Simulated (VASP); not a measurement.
# ZnInO (P4/nmm) in VASP: further runs, part 2 of 2

VASP 6.6.1. Earlier steps stand in the parts before.

### Step 4. Relaxation of cell and atoms, PBE

File INCAR:

```
PREC     = Accurate       # precision mode
ENCUT    = 600            # plane-wave cutoff, eV
EDIFF    = 1E-6           # SCF threshold, eV
ISMEAR   = 0              # smearing method
SIGMA    = 0.1            # smearing width, eV
LREAL    = False          # projectors in reciprocal space
LASPH    = True           # aspherical terms in the spheres
NELM     = 60             # most SCF steps
ALGO     = Normal         # electronic algorithm
ISIF     = 3              # what is computed and relaxed
LWAVE    = False          # write WAVECAR
LCHARG   = False          # write CHGCAR
GGA      = PE             # functional
IBRION   = 2              # ionic algorithm
NSW      = 90             # ionic steps
EDIFFG   = -0.04          # ionic threshold
```

File KPOINTS:

```
regular mesh
0
Gamma
  6 6 2
```

File POSCAR:

```
ZnInO
1.0
    3.1738839500      0.0000000000      0.0000000000
    0.0000000000      3.1738839500      0.0000000000
    0.0000000000      0.0000000000      8.0351492100
Zn In O
2 2 2
Direct
    0.0000000000      0.5000000000      0.3350000100
    0.5000000000      0.0000000000      0.6649999900
    0.0000000000      0.5000000000      0.8999999800
    0.5000000000      0.0000000000      0.1000000200
    0.0000000000      0.5000000000      0.6169999800
    0.5000000000      0.0000000000      0.3830000200
```

Started as:

```
$ cat potpaw_PBE.64/Zn/POTCAR potpaw_PBE.64/In_d/POTCAR potpaw_PBE.64/O/POTCAR > POTCAR
$ mpirun -np 1 vasp_std > vasp.out
```

Run time: 9.7 min. Hardware: 1 thread of Intel Xeon 6975P-C (Granite Rapids), shared host; peak memory 0.28 GiB.

Results (log left out):

| Item | Value |
| --- | --- |
| Free energy | -21.4147 eV |
| Relaxed volume | 16.10 Å³/atom |
| Relaxed cell | a = 3.022 Å, b = 3.022 Å, c = 10.579 Å, α = 90.00°, β = 90.00°, γ = 90.00° |
| Space group after relaxing (to 0.05 Å) | P4/nmm (No. 129) |
| Energy gained by relaxing | 426.6 meV/atom |
| Ionic steps | 24 |
| Pressure after relaxing | 0.0 GPa |
| Largest force after relaxing | 0.033 eV/Å |
| Band gap on the k mesh | zero (band 31 reaches 6.65 eV, above the bottom of band 32 at 3.94 eV) |

Forces in eV/Å, atoms in the order of the input:
```
Zn   0.000  0.000 -0.002
Zn   0.000  0.000  0.002
In   0.000  0.000 -0.022
In   0.000  0.000  0.022
O    0.000  0.000  0.033
O    0.000  0.000 -0.033
```

Stress tensor (GPa, compression positive):
```
 0.16  0.00  0.00
 0.00  0.16  0.00
 0.00  0.00 -0.28
```

The path:
```tsv
step	energy change (eV)	largest force (eV/Å)	pressure (GPa)	volume (Å³)
1	0.0000	2.5836	15.49	80.94
2	-1.2002	1.6300	-4.70	97.18
3	-1.2000	1.6342	-4.55	96.98
4	-1.6255	1.2518	-1.92	94.07
5	-1.9524	0.9246	9.21	87.35
6	-1.9910	0.9075	4.99	89.34
7	-2.2525	0.4494	3.80	90.96
8	-2.3644	1.2796	3.72	94.69
9	-2.4018	0.9666	3.31	93.90
10	-2.5033	0.2681	-1.29	97.68
11	-2.5038	0.2218	-1.65	98.01
12	-2.5319	0.1416	-0.74	96.75
13	-2.5447	0.0738	0.64	95.19
14	-2.5477	0.0697	0.11	95.73
15	-2.5477	0.0939	-0.22	96.01
16	-2.5478	0.0840	-0.08	95.90
17	-2.5497	0.1125	-0.11	95.97
18	-2.5544	0.1270	0.00	96.16
19	-2.5410	0.1484	0.38	96.52
20	-2.5548	0.1129	0.10	96.21
21	-2.5566	0.0817	0.06	96.37
22	-2.5575	0.0415	-0.09	96.86
23	-2.5580	0.0419	-0.06	96.68
24	-2.5595	0.0326	0.02	96.62
```

Final structure:
```
Zn In O
1.0
     3.02219    0.00000    0.00000
     0.00000    3.02219    0.00000
     0.00000    0.00000   10.57864
Zn In O
2 2 2
Direct
  0.00000 0.50000 0.39729
  0.50000 0.00000 0.60271
  0.00000 0.50000 0.86283
  0.50000 0.00000 0.13717
  0.00000 0.50000 0.60241
  0.50000 0.00000 0.39759
```

Levels at points of the mesh, in eV from the Fermi level:
| k point | band 28 | band 29 | band 30 | band 31 | band 32 | band 33 | band 34 | band 35 |
| --- | --- | --- | --- | --- | --- | --- | --- | --- |
| (0.00, 0.00, 0.00) | -3.37 | -3.29 | -3.29 | -2.41 | 1.12 | 1.70 | 4.44 | 7.50 |
| (0.50, 0.00, 0.00) | -2.84 | -2.07 | -2.07 | -1.76 | -1.76 | 2.55 | 2.55 | 4.19 |
| (0.50, 0.50, 0.00) | -3.88 | -0.30 | -0.30 | 0.37 | 0.37 | 1.27 | 1.27 | 1.69 |
| (0.00, 0.00, 0.50) | -3.97 | -3.29 | -3.29 | -0.83 | -0.71 | 2.26 | 4.64 | 7.77 |
| (0.50, 0.00, 0.50) | -3.48 | -1.76 | -1.76 | -1.46 | -1.46 | 2.01 | 2.01 | 4.74 |
| (0.50, 0.50, 0.50) | -3.89 | -0.29 | -0.29 | 0.42 | 0.42 | 1.26 | 1.26 | 1.53 |

Caveat: the k points lie up to 0.35 Å⁻¹ apart in the final cell; the volume moved by over 15 % at a fixed basis, so the end points are rough; spin-orbit coupling is left out, which moves the levels of the heavy elements.

### Step 5. Single point, PBE

This run uses another cell than the first one, of 16.57 Å³/atom, 1.228 times its volume.

File INCAR:

```
SYSTEM = ZnInO
PREC     = Accurate       ! precision mode
ENCUT    = 520            ! plane-wave cutoff, eV
EDIFF    = 1E-6           ! SCF threshold, eV
ISMEAR   = 0              ! smearing method
SIGMA    = 0.1            ! smearing width, eV
LREAL    = .False.        ! projectors in reciprocal space
LASPH    = .True.         ! aspherical terms in the spheres
NELM     = 100            ! most SCF steps
ALGO     = Normal         ! electronic algorithm
ISIF     = 2              ! what is computed and relaxed
LWAVE    = .False.        ! write WAVECAR
LCHARG   = .False.        ! write CHGCAR
GGA      = PE             ! functional
NBANDS   = 40             ! bands
```

File KPOINTS:

```
Automatic mesh
0
Gamma
  12 12 4
  0 0 0
```

File POSCAR:

```
ZnInO
1.0
    3.0057711048      0.0000000000      0.0000000000
    0.0000000000      3.0057711048      0.0000000000
    0.0000000000      0.0000000000     11.0053864748
Zn In O
2 2 2
Direct
    0.0000000000      0.5000000000      0.4013526844
    0.5000000000      0.0000000000      0.5986473156
    0.0000000000      0.5000000000      0.8687810371
    0.5000000000      0.0000000000      0.1312189629
    0.0000000000      0.5000000000      0.6007472951
    0.5000000000      0.0000000000      0.3992527049
```

Potentials or basis: VASP PAW PBE potentials, release 64 (Zn, In_d, O).

Started as:

```
$ cat potpaw_PBE.64/Zn/POTCAR potpaw_PBE.64/In_d/POTCAR potpaw_PBE.64/O/POTCAR > POTCAR
$ mpirun -np 1 vasp_std > vasp.out
```

OUTCAR:

```text
SYSTEM = ZnInO
   PREC = Accurate
   ENCUT = 520
   EDIFF = 1E-6
   ISMEAR = 0
   LREAL = .False.
   LASPH = .True.
   NELM = 100
   ISIF = 2
   GGA = PE

 ion  position               nearest neighbor table
   1  0.000  0.500  0.401-   6 2.13   6 2.13   6 2.13   6 2.13   5 2.19   2 3.04   2 3.04   2 3.04
                             2 3.04
   2  0.500  0.000  0.599-   5 2.13   5 2.13   5 2.13   5 2.13   6 2.19   1 3.04   1 3.04   1 3.04
                             1 3.04
   3  0.000  0.500  0.869-   5 2.95   4 3.59   4 3.59   4 3.59   4 3.59
   4  0.500  0.000  0.131-   6 2.95   3 3.59   3 3.59   3 3.59   3 3.59
   5  0.000  0.500  0.601-   2 2.13   2 2.13   2 2.13   2 2.13   1 2.19   3 2.95
   6  0.500  0.000  0.399-   1 2.13   1 2.13   1 2.13   1 2.13   2 2.19   4 2.95

  LATTYP: Found a simple tetragonal cell.
 ALAT       =     3.0057711048
 C/A-ratio  =     3.6614186813

  Lattice vectors:

 A1 = (   3.0057711048,   0.0000000000,   0.0000000000)
 A2 = (   0.0000000000,   3.0057711048,   0.0000000000)
 A3 = (   0.0000000000,   0.0000000000,  11.0053864748)

Analysis of symmetry for initial positions (statically):
=====================================================================
 Subroutine PRICEL returns:
 Original cell was already a primitive cell.

 Routine SETGRP: Setting up the symmetry group for a
 simple tetragonal supercell.

 Subroutine GETGRP returns: Found 16 space group operations
 (whereof  8 operations were pure point group operations)
 out of a pool of 16 trial point group operations.

The static configuration has the point symmetry D_2d.
 The point group associated with its full space group is D_4h.

Analysis of symmetry for dynamics (positions and initial velocities):
=====================================================================
 Subroutine PRICEL returns:
 Original cell was already a primitive cell.

 Routine SETGRP: Setting up the symmetry group for a
 simple tetragonal supercell.

 Subroutine GETGRP returns: Found 16 space group operations
[... 129 lines left out ...]
   IALGO  =     38    algorithm
   IMIX   =      4    mixing-type and parameters
     AMIX     =   0.40;   BMIX     =  1.00
     AMIX_MAG =   1.60;   BMIX_MAG =  1.00
  volume/ion in A,a.u.               =      16.57       111.83
  Fermi-wavevector in a.u.,A,eV,Ry     =   1.398620  2.643008 26.614867  1.956138
  Thomas-Fermi vector in A             =   2.521760
   LORBIT       =      0    0 simple, 1 ext, 2 COOP (PROOUT), +10 PAW based schemes
   GGA     = PE    functional components
   LHFCALC =     F    Hartree Fock is set to
   AEXX    =    0.0000 exact exchange contribution
   IVDW    =     0    specifies the selected vdW correction
   LEPSILON=     F    determine dielectric tensor
   LRPA    =     F    only Hartree local field effects (RPA)
 non-spin polarized calculation
 Gauss-broadening in eV      SIGMA  =   0.10
  energy-cutoff  :      520.00
  volume of cell :       99.43
 maximum number of plane-waves:      2705
 NGX is ok and might be reduce to    24
   NGX = 11   NGY = 11   NGZ = 41

 number of electron      62.0000049 magnetization

 Free energy of the ion-electron system (eV)
  ---------------------------------------------------
  ext. energy  EPLUGINS =         0.00000000
  ---------------------------------------------------
  free energy    TOTEN  =       -21.59169111 eV

  energy without entropy =      -21.58308718  energy(sigma->0) =      -21.58738914

 E-fermi :   5.3934     XC(G=0): -10.6654

 val. band max:        5.3632421426   @ k =   0.2500   0.1667   0.5000
 cond. band min:       5.3946181424   @ k =   0.4167   0.1667   0.2500
 fundamental gap:      0.0313759999
 Fermi energy:         5.3933519649

 k-point     1 :       0.0000    0.0000    0.0000
  band No.  band energies     occupation
      1     -14.1767      2.00000
      2     -13.4540      2.00000
      3      -9.6364      2.00000
      4      -9.6017      2.00000
      5      -9.3849      2.00000
      6      -9.3497      2.00000
[... 1021 lines left out ...]
     39      11.9696      0.00000
     40      12.3396      0.00000

 [... further k-points ...]
[... 5 lines left out ...]
  --------------------------------------------------------------------------------------
  -------------------------------------------------------------------------------------
  Total        0.2665587      0.2665587      0.0783281      0.0000000      0.0000000      0.0000000
  in kB        4.2952283      4.2952283      1.2621503      0.0000000      0.0000000      0.0000000
  external PRESSURE =       3.2842023 kB  Pullay stress =       0.0000000 kB

 VOLUME and BASIS-vectors are now :
 -----------------------------------------------------------------------------
  energy-cutoff  :      520.00
  volume of cell :       99.43
      direct lattice vectors                 reciprocal lattice vectors
     3.005771105  0.000000000  0.000000000     0.332693331  0.000000000  0.000000000
     0.000000000  3.005771105  0.000000000     0.000000000  0.332693331  0.000000000
     0.000000000  0.000000000 11.005386475     0.000000000  0.000000000  0.090864596

 POSITION                                       TOTAL-FORCE (eV/Angst)
 -----------------------------------------------------------------------------------
      0.00000      1.50289      4.41704         0.000000      0.000000     -0.031370
      1.50289      0.00000      6.58835        -0.000000     -0.000000      0.031370
      0.00000      1.50289      9.56127         0.000000     -0.000000      0.000784
      1.50289      0.00000      1.44412        -0.000000     -0.000000     -0.000784
      0.00000      1.50289      6.61146        -0.000000     -0.000000      0.030346
      1.50289      0.00000      4.39393         0.000000     -0.000000     -0.030346
 -----------------------------------------------------------------------------------
    total drift:                                0.000000      0.000000      0.000000

  FREE ENERGIE OF THE ION-ELECTRON SYSTEM (eV)
  ---------------------------------------------------
  free  energy   TOTEN  =       -21.5916911054 eV

  energy  without entropy=      -21.5830871770  energy(sigma->0) =      -21.58738914
```

OSZICAR:

```text
N       E                     dE             d eps       ncg     rms          rms(c)
DAV:   1     0.630396460398E+03    0.63040E+03   -0.29738E+04  6720   0.225E+03
DAV:   2     0.718562470187E+02   -0.55854E+03   -0.52997E+03  6816   0.525E+02
DAV:   3    -0.195773231462E+02   -0.91434E+02   -0.88592E+02  8032   0.202E+02
DAV:   4    -0.248869078610E+02   -0.53096E+01   -0.52844E+01  7736   0.500E+01
DAV:   5    -0.250487396047E+02   -0.16183E+00   -0.16179E+00  8664   0.927E+00    0.135E+01
DAV:   6    -0.214434938625E+02    0.36052E+01   -0.11278E+01 11528   0.490E+01    0.811E+00
DAV:   7    -0.216625366043E+02   -0.21904E+00   -0.38470E+00  6952   0.122E+01    0.503E+00
DAV:   8    -0.216489590359E+02    0.13578E-01   -0.92073E-01  9352   0.570E+00    0.204E+00
DAV:   9    -0.215893262702E+02    0.59633E-01   -0.29181E-01 10200   0.584E+00    0.292E-01
DAV:  10    -0.215911383196E+02   -0.18120E-02   -0.44008E-02  7664   0.197E+00    0.124E-01
DAV:  11    -0.215916695452E+02   -0.53123E-03   -0.55210E-03  7976   0.827E-01    0.926E-02
DAV:  12    -0.215917308324E+02   -0.61287E-04   -0.16505E-03 10144   0.542E-01    0.677E-02
DAV:  13    -0.215916852936E+02    0.45539E-04   -0.36527E-04 10872   0.209E-01    0.143E-02
DAV:  14    -0.215916906550E+02   -0.53615E-05   -0.53958E-05  8168   0.447E-02    0.526E-03
DAV:  15    -0.215916911054E+02   -0.45037E-06   -0.45933E-06  7096   0.137E-02
   1 F= -.21591691E+02 E0= -.21587389E+02  d E =-.860393E-02
```

Wall time 2.6 min (1 thread of Intel Xeon 6975P-C (Granite Rapids), shared host); peak memory 0.41 GiB.

What came out:

* Free energy: -21.5917 eV
* Pressure: 0.3 GPa
* Largest force: 0.031 eV/Å
* Band gap on the k mesh: zero (band 31 reaches 6.36 eV, above the bottom of band 32 at 3.60 eV)

Forces on the atoms (eV/Å):
```
Zn   0.000  0.000 -0.031
Zn   0.000  0.000  0.031
In   0.000  0.000  0.001
In   0.000  0.000 -0.001
O    0.000  0.000  0.030
O    0.000  0.000 -0.030
```

Caveat: spin-orbit coupling is left out, which moves the levels of the heavy elements.

### Step 6. The runs side by side

```tsv
task	cell	k mesh	cutoff (eV)	gap on the mesh (eV)	pressure (GPa)	largest force (eV/Å)
single point	a = 3.174, b = 3.174, c = 8.035 Å, 6 atoms	6 × 6 × 2	520	none	15.6	2.58
single point	a = 2.997, b = 2.997, c = 11.084 Å, 6 atoms	6 × 6 × 2	520	none	0.5	0.04
relaxation of cell and atoms	relaxed from a = 3.174, b = 3.174, c = 8.035 Å, 6 atoms	6 × 6 × 2	600	none	0.0	0.03
single point	a = 3.006, b = 3.006, c = 11.005 Å, 6 atoms	12 × 12 × 4	520	none	0.3	0.03
```

Alike in all rows: level PBE; potentials or basis VASP PAW PBE potentials, release 64 (Zn, In_d, O); no spin polarisation; smearing gaussian 0.1 eV.

Caveats: some runs use coarse meshes; spin-orbit coupling is left out, which moves the levels of the heavy elements; forces of over 1 eV/Å act on the atoms, so gaps and moduli don't describe the material at rest (some runs); the volume moved by over 15 % at a fixed basis, so the end points are rough (some runs).

Absolute energies hang on the potentials; compare differences alone.
